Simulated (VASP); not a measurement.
# MnO2 (P4_2/mnm) in VASP: a series of runs, part 2 of 2

VASP 6.6.1. Earlier steps stand in the parts before.

### Step 3. Single point, PBE+U, collinear spin, ferromagnetic start

File INCAR:

```
PREC     = Accurate       # precision mode
ENCUT    = 600            # plane-wave cutoff, eV
EDIFF    = 1E-6           # SCF threshold, eV
ISMEAR   = 0              # smearing method
SIGMA    = 0.05           # smearing width, eV
LREAL    = F              # projectors in reciprocal space
LASPH    = T              # aspherical terms in the spheres
NELM     = 200            # most SCF steps
ALGO     = Normal         # electronic algorithm
ISIF     = 2              # what is computed and relaxed
LWAVE    = F              # write WAVECAR
LCHARG   = F              # write CHGCAR
ISPIN    = 2              # spin polarisation
MAGMOM   = 2.91 2.91 0 0 0 0 # initial moments
LORBIT   = 11             # projections on sites
LMAXMIX  = 4              # l up to which the mixer works
LDAU     = T              # DFT+U
LDAUTYPE = 2            
LDAUL    = 2 -1           # shell
LDAUU    = 3.9 0          # U, eV
LDAUJ    = 0 0          
LDAUPRINT= 1            
GGA      = PE             # functional
NBANDS   = 38             # bands
GGA_COMPAT= F
```

File KPOINTS:

```
Automatic mesh
0
Gamma
  4 4 6
```

File POSCAR:

```
MnO2
1.0
    4.3742894772      0.0000000000      0.0000000000
    0.0000000000      4.3742894772      0.0000000000
    0.0000000000      0.0000000000      2.8995670392
Mn O
2 4
Direct
    0.0000000000      0.0000000000      0.0000000000
    0.5000000000      0.5000000000      0.5000000000
    0.3053076587      0.3053076587      0.0000000000
    0.1946923413      0.8053076587      0.5000000000
    0.6946923413      0.6946923413      0.0000000000
    0.8053076587      0.1946923413      0.5000000000
```

Potentials or basis: VASP PAW PBE potentials, release 64 (Mn_pv, O).

Command:

```console
cat potpaw_PBE.64/Mn_pv/POTCAR potpaw_PBE.64/O/POTCAR > POTCAR
mpirun -np 1 vasp_std > vasp.out
```

OUTCAR:

```text
PREC = Accurate
   ENCUT = 600
   EDIFF = 1E-6
   ISMEAR = 0
   LREAL = F
   LASPH = T
   NELM = 200
   ISIF = 2
   ISPIN = 2
   LORBIT = 11
   GGA = PE

 ion  position               nearest neighbor table
   1  0.000  0.000  0.000-   4 1.88   6 1.88   4 1.88   6 1.88   5 1.89   3 1.89
   2  0.500  0.500  0.500-   3 1.88   5 1.88   3 1.88   5 1.88   4 1.89   6 1.89
   3  0.305  0.305  0.000-   2 1.88   2 1.88   1 1.89
   4  0.195  0.805  0.500-   1 1.88   1 1.88   2 1.89
   5  0.695  0.695  0.000-   2 1.88   2 1.88   1 1.89
   6  0.805  0.195  0.500-   1 1.88   1 1.88   2 1.89

  LATTYP: Found a simple tetragonal cell.
 ALAT       =     4.3742894772
 C/A-ratio  =     0.6628658333

  Lattice vectors:

 A1 = (   4.3742894772,   0.0000000000,   0.0000000000)
 A2 = (   0.0000000000,   4.3742894772,   0.0000000000)
[... 2208 lines left out ...]
  --------------------------------------------------------------------------------------
  -------------------------------------------------------------------------------------
  Total        4.0314976      4.0314976      3.9658679      0.0000000      0.0000000      0.0000000
  in kB      116.4203215    116.4203215    114.5250880      0.0000000      0.0000000      0.0000000
  external PRESSURE =     115.7885770 kB  Pullay stress =       0.0000000 kB

 VOLUME and BASIS-vectors are now :
 -----------------------------------------------------------------------------
  energy-cutoff  :      600.00
  volume of cell :       55.48
      direct lattice vectors                 reciprocal lattice vectors
     4.374289477  0.000000000  0.000000000     0.228608556  0.000000000  0.000000000
     0.000000000  4.374289477  0.000000000     0.000000000  0.228608556  0.000000000
     0.000000000  0.000000000  2.899567039     0.000000000  0.000000000  0.344879076

 POSITION                                       TOTAL-FORCE (eV/Angst)
 -----------------------------------------------------------------------------------
      0.00000      0.00000      0.00000        -0.000000      0.000000      0.000000
      2.18714      2.18714      1.44978        -0.000000      0.000000      0.000000
      1.33550      1.33550      0.00000        -0.024895     -0.024895      0.000000
      0.85164      3.52265      1.44978         0.024895     -0.024895      0.000000
      3.03879      3.03879      0.00000         0.024895      0.024895     -0.000000
      3.52265      0.85164      1.44978        -0.024895      0.024895     -0.000000
 -----------------------------------------------------------------------------------
    total drift:                                0.000000      0.000000      0.000000

  FREE ENERGIE OF THE ION-ELECTRON SYSTEM (eV)
  ---------------------------------------------------
  free  energy   TOTEN  =       -42.2734481826 eV

  energy  without entropy=      -42.2734170140  energy(sigma->0) =      -42.27343260

 total charge

# of ion       s       p       d       tot
------------------------------------------
    1        0.360   6.478   4.829  11.667
    2        0.360   6.478   4.829  11.667
    3        1.565   3.489   0.000   5.054
    4        1.565   3.489   0.000   5.054
    5        1.565   3.489   0.000   5.054
    6        1.565   3.489   0.000   5.054
--------------------------------------------------
tot          6.979  26.911   9.658  43.548

 magnetization (x)

# of ion       s       p       d       tot
------------------------------------------
    1        0.019   0.031   2.970   3.019
    2        0.019   0.031   2.970   3.019
    3       -0.002  -0.032   0.000  -0.035
    4       -0.002  -0.032   0.000  -0.035
    5       -0.002  -0.032   0.000  -0.035
    6       -0.002  -0.032   0.000  -0.035
--------------------------------------------------
tot          0.029  -0.068   5.939   5.900
```

OSZICAR:

```text
N       E                     dE             d eps       ncg     rms          rms(c)
DAV:   1     0.668836765737E+03    0.66884E+03   -0.29340E+04  3696   0.174E+03
DAV:   2     0.722829830620E+01   -0.66161E+03   -0.60238E+03  3778   0.505E+02
DAV:   3    -0.549255803474E+02   -0.62154E+02   -0.61003E+02  4002   0.164E+02
DAV:   4    -0.560669266619E+02   -0.11413E+01   -0.11389E+01  4122   0.233E+01
DAV:   5    -0.560772970025E+02   -0.10370E-01   -0.10370E-01  3910   0.234E+00    0.441E+01
DAV:   6    -0.462126589440E+02    0.98646E+01   -0.70507E+01  4366   0.953E+01    0.431E+01
DAV:   7    -0.432507869686E+02    0.29619E+01   -0.39286E+01  3936   0.716E+01    0.196E+01
DAV:   8    -0.423103706289E+02    0.94042E+00   -0.30194E+00  3944   0.171E+01    0.790E+00
DAV:   9    -0.423108479410E+02   -0.47731E-03   -0.75944E-01  4402   0.111E+01    0.431E+00
DAV:  10    -0.422637755776E+02    0.47072E-01   -0.36847E-01  4016   0.682E+00    0.174E+00
DAV:  11    -0.422722621894E+02   -0.84866E-02   -0.18397E-02  3970   0.924E-01    0.454E-01
DAV:  12    -0.422730906304E+02   -0.82844E-03   -0.14142E-03  4168   0.357E-01    0.226E-01
DAV:  13    -0.422733618302E+02   -0.27120E-03   -0.86829E-04  4106   0.230E-01    0.861E-02
DAV:  14    -0.422734405555E+02   -0.78725E-04   -0.99783E-05  3808   0.907E-02    0.289E-02
DAV:  15    -0.422734460675E+02   -0.55120E-05   -0.20216E-05  3926   0.378E-02    0.138E-02
DAV:  16    -0.422734477855E+02   -0.17180E-05   -0.18475E-06  2982   0.139E-02    0.546E-03
DAV:  17    -0.422734481826E+02   -0.39710E-06   -0.47811E-07  2064   0.643E-03
   1 F= -.42273448E+02 E0= -.42273433E+02  d E =-.311686E-04  mag=     6.0209
```

It took 2 min on 1 thread of Oxide Virtual Turin-like, shared host; peak memory 0.21 GiB.

What came out:

| Item | Value |
| --- | --- |
| Free energy | -42.2734 eV |
| Pressure | 11.6 GPa |
| Largest force | 0.035 eV/Å |
| Band gap on the k mesh | zero (filled and empty bands overlap) |
| Net moment | 6.02 μB per cell |
| Site moments | Mn +3.02; O -0.04 μB |
| Valence electrons inside the program's atomic spheres | Mn 11.67; O 5.05 |

Forces on the atoms (eV/Å):
```
Mn   0.000  0.000  0.000
Mn   0.000  0.000  0.000
O   -0.025 -0.025  0.000
O    0.025 -0.025  0.000
O    0.025  0.025  0.000
O   -0.025  0.025  0.000
```

Stress tensor (GPa, compression positive):
```
11.64  0.00  0.00
 0.00 11.64  0.00
 0.00  0.00 11.45
```

Eigenvalues of the final occupation matrices:
| site | spin | trace | eigenvalues |
| --- | --- | --- | --- |
| site 1 d | 1 | 3.92 | 0.50 0.52 0.95 0.97 0.97 |
| site 1 d | 2 | 0.95 | 0.07 0.11 0.12 0.31 0.34 |
| site 2 d | 1 | 3.92 | 0.50 0.52 0.95 0.97 0.97 |
| site 2 d | 2 | 0.95 | 0.07 0.11 0.12 0.31 0.34 |

Caveat: the k points lie up to 0.36 Å⁻¹ apart; the run started ferromagnetic, and an antiferromagnetic order may lie lower in energy. The state reached can hang on the start; a lower one may exist.

### Step 4. Single point, PBE+U, collinear spin, ferromagnetic start

File INCAR:

```
SYSTEM = MnO2
  PREC = Accurate
  ENCUT = 600
  EDIFF = 1E-6
  ISMEAR = 0
  SIGMA = 0.05
  LREAL = .False.
  LASPH = .True.
  NELM = 200
  ALGO = Normal
  ISIF = 2
  LWAVE = .False.
  LCHARG = .True.
  ISPIN = 2
  MAGMOM = 3 3 0 0 0 0
  LORBIT = 11
  LMAXMIX = 4
  LDAU = .True.
  LDAUTYPE = 2
  LDAUL = 2 -1
  LDAUU = 3.9 0
  LDAUJ = 0 0
  LDAUPRINT = 1
  GGA = PE
  LELF = .True.
  LVHAR = .True.
  NBANDS = 38
  GGA_COMPAT = .False.
```

File KPOINTS:

```
Automatic mesh
0
Gamma
  6 6 8
  0 0 0
```

File POSCAR:

```
MnO2
1.0
    4.3959987657      0.0000000000      0.0000000000
    0.0000000000      4.3959987657      0.0000000000
    0.0000000000      0.0000000000      2.8709991938
Mn O
2 4
Direct
    0.0000000000      0.0000000000      0.0000000000
    0.5000000000      0.5000000000      0.5000000000
    0.3020000000      0.3020000000      0.0000000000
    0.1980000000      0.8020000000      0.5000000000
    0.6980000000      0.6980000000      0.0000000000
    0.8020000000      0.1980000000      0.5000000000
```

Command:

```console
cat potpaw_PBE.64/Mn_pv/POTCAR potpaw_PBE.64/O/POTCAR > POTCAR
mpirun -np 1 vasp_std > vasp.out
```

Wall time 4.9 min (1 thread of Oxide Virtual Turin-like, shared host); peak memory 0.28 GiB.

The run converged. Its results:

```
Free energy                                           : -42.2541 eV
Pressure                                              : 11.3 GPa
Largest force                                         : 0.432 eV/Å
Band gap on the k mesh                                : zero (filled and empty bands overlap)
Net moment                                            : 6.01 μB per cell
Site moments                                          : Mn +3.02; O -0.03 μB
Valence electrons inside the program's atomic spheres : Mn 11.67; O 5.05
```

Forces on the atoms (eV/Å):
```
Mn   0.000  0.000  0.000
Mn   0.000  0.000  0.000
O    0.306  0.306  0.000
O   -0.306  0.306  0.000
O   -0.306 -0.306  0.000
O    0.306 -0.306  0.000
```

Stress tensor (GPa, compression positive):
```
10.63  0.00  0.00
 0.00 10.63  0.00
 0.00  0.00 12.49
```

Levels at points of the mesh, in eV from the Fermi level:
Spin up:
```tsv
k point	band 25	band 26	band 27	band 28	band 29	band 30	band 31	band 32
(0.00, 0.00, 0.00)	-1.15	-0.69	-0.69	-0.31	-0.10	2.73	2.73	3.52
(0.50, 0.00, 0.00)	-1.57	-1.57	-0.92	-0.92	2.35	2.35	2.53	2.53
(0.50, 0.50, 0.00)	-1.72	-1.72	-0.28	-0.28	1.40	1.40	2.68	2.68
(0.00, 0.00, 0.50)	-1.41	-1.41	-0.53	-0.53	1.35	1.35	1.74	1.74
(0.50, 0.00, 0.50)	-1.39	-1.39	-0.48	-0.48	0.11	0.11	3.41	3.41
(0.50, 0.50, 0.50)	-0.85	-0.85	-0.70	-0.70	1.78	1.78	2.12	2.12
```
Spin down:
```csv
k point,band 18,band 19,band 20,band 21,band 22,band 23,band 24,band 25,band 26,band 27
"(0.00, 0.00, 0.00)",-3.15,-1.33,-0.64,-0.64,0.10,1.62,1.73,2.03,2.03,2.20
"(0.50, 0.00, 0.00)",-3.46,-2.46,-2.46,-0.80,-0.80,2.25,2.25,2.73,2.73,3.22
"(0.50, 0.50, 0.00)",-2.22,-2.21,-2.21,-1.72,-1.72,1.55,1.55,2.04,2.04,3.54
"(0.00, 0.00, 0.50)",-3.77,-2.63,-2.63,-1.88,-1.88,2.72,2.72,2.85,2.85,3.40
"(0.50, 0.00, 0.50)",-3.53,-2.32,-2.32,-1.22,-1.22,1.77,1.77,2.56,2.56,3.07
"(0.50, 0.50, 0.50)",-3.72,-1.38,-1.38,-0.99,-0.99,2.51,2.51,2.87,2.87,2.90
```

Eigenvalues of the final occupation matrices:
```
    site  spin  trace               eigenvalues
site 1 d     1   3.92  0.50 0.52 0.95 0.96 0.97
site 1 d     2   0.95  0.07 0.11 0.12 0.32 0.34
site 2 d     1   3.92  0.50 0.52 0.95 0.96 0.97
site 2 d     2   0.95  0.07 0.11 0.12 0.32 0.34
```

Caveat: the cell stands under pressure; the run started ferromagnetic, and an antiferromagnetic order may lie lower in energy.

### Step 5. The runs side by side

| cell | k mesh | smearing | gap on the mesh (eV) | pressure (GPa) | moment (μB) | largest force (eV/Å) |
| --- | --- | --- | --- | --- | --- | --- |
| a = 4.374, b = 4.374, c = 2.900 Å, 6 atoms, atomic positions A | 6 × 6 × 8 | methfessel-paxton 0.1 eV | none | 11.6 | 6.01 | 0.03 |
| a = 4.374, b = 4.374, c = 2.900 Å, 6 atoms, atomic positions A | 4 × 4 × 6 | gaussian 0.05 eV | none | 11.6 | 6.02 | 0.04 |
| a = 4.396, b = 4.396, c = 2.871 Å, 6 atoms, atomic positions B | 6 × 6 × 8 | gaussian 0.05 eV | none | 11.3 | 6.01 | 0.43 |

Alike in all rows: task single point; level PBE+U; potentials or basis VASP PAW PBE potentials, release 64 (Mn_pv, O); spin collinear, ferromagnetic start; Mn d U = 3.9 eV; cutoff (eV) 600.

Caveats: some runs use coarse meshes; the run started ferromagnetic, and an antiferromagnetic order may lie lower in energy; the cell stands under pressure (at least some runs).

Absolute energies hang on the potentials; compare differences alone.
